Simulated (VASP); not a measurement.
Input of a VASP 6.6.1 run:

The input INCAR:

```
ALGO     = Normal         # electronic algorithm
EDIFF    = 1E-6           # SCF threshold, eV
ENCUT    = 520            # plane-wave cutoff, eV
GGA      = CA             # functional
GGA_COMPAT= False        
ISIF     = 2              # what is computed and relaxed
ISMEAR   = -1             # smearing method
LASPH    = True           # aspherical terms in the spheres
LCHARG   = False          # write CHGCAR
LREAL    = Auto         
LWAVE    = False          # write WAVECAR
NBANDS   = 88             # bands
NELECT   = 136.0        
NELM     = 120            # most SCF steps
PREC     = Accurate       # precision mode
SIGMA    = 0.01           # smearing width, eV
```

The input KPOINTS:

```
Automatic mesh
0
Gamma
  1 1 1
  0.25 0.25 0.25
```

The input POSCAR:

```
TiAl14N16
1.0
    6.2595139100      0.0000000600      0.0000000000
   -3.1297570100      5.4208980300      0.0000000000
    0.0000000000      0.0000000000     10.0348065900
Ti N Al
1 16 14
Direct
    0.3300821300      0.1685883200      0.2562980100
    0.3368345400      0.1611417300      0.4342789700
    0.1625228700      0.3366860600      0.1833619900
    0.3343950400      0.1645136600      0.9427611300
    0.1677866400      0.3310019100      0.7166765700
    0.3397914500      0.6835656400      0.4394482600
    0.1630812500      0.8238846200      0.1879698700
    0.3346567400      0.6746182000      0.9405478700
    0.1667872100      0.8325849800      0.6904893700
    0.8151978400      0.1589785700      0.4393597800
    0.6745146200      0.3351466100      0.1879565100
    0.8240467100      0.1639054500      0.9404682900
    0.6669126400      0.3326294900      0.6903267400
    0.8306866100      0.6677807300      0.4401508200
    0.6682234200      0.8304341800      0.1889117000
    0.8313040800      0.6673810700      0.9398692100
    0.6674161700      0.8314327800      0.6921457600
    0.3309077000      0.1683450500      0.7471467500
    0.1645788300      0.3342049100      0.9874488800
    0.3324938300      0.6641398200      0.2602903900
    0.1681295800      0.8275314500      0.4981859500
    0.3306918800      0.6610698100      0.7448905500
    0.1670608200      0.8326399400      0.9996266400
    0.8348734300      0.1662876400      0.2602541300
    0.6709744400      0.3304281000      0.4981337900
    0.8378163500      0.1682428200      0.7448759400
    0.6661199000      0.3316454600      0.9996243100
    0.8324692400      0.6660080300      0.2530615500
    0.6613125200      0.8375732000      0.4976114100
    0.8321507100      0.6671299900      0.7478523700
    0.6646100700      0.8340529200      1.0008725100
```

Potentials or basis: VASP PAW LDA potentials, release 64 (Ti_sv, N, Al).

Run with:

```sh
$ cat potpaw_LDA.64/Ti_sv/POTCAR potpaw_LDA.64/N/POTCAR potpaw_LDA.64/Al/POTCAR > POTCAR
$ mpirun -np 1 vasp_std > vasp.out
```

(1) Predict the largest force.

Answers

(1) 0.464 eV/Å.

Caveat: the k points lie up to 0.58 Å⁻¹ apart; the cell carries a net charge on a neutralising background, which shifts energy and pressure.

Timing: the LDA single point behind this (31 atoms in its input) took 13 min of wall time on one MPI rank of AMD EPYC 7R13. The host was shared with other jobs.
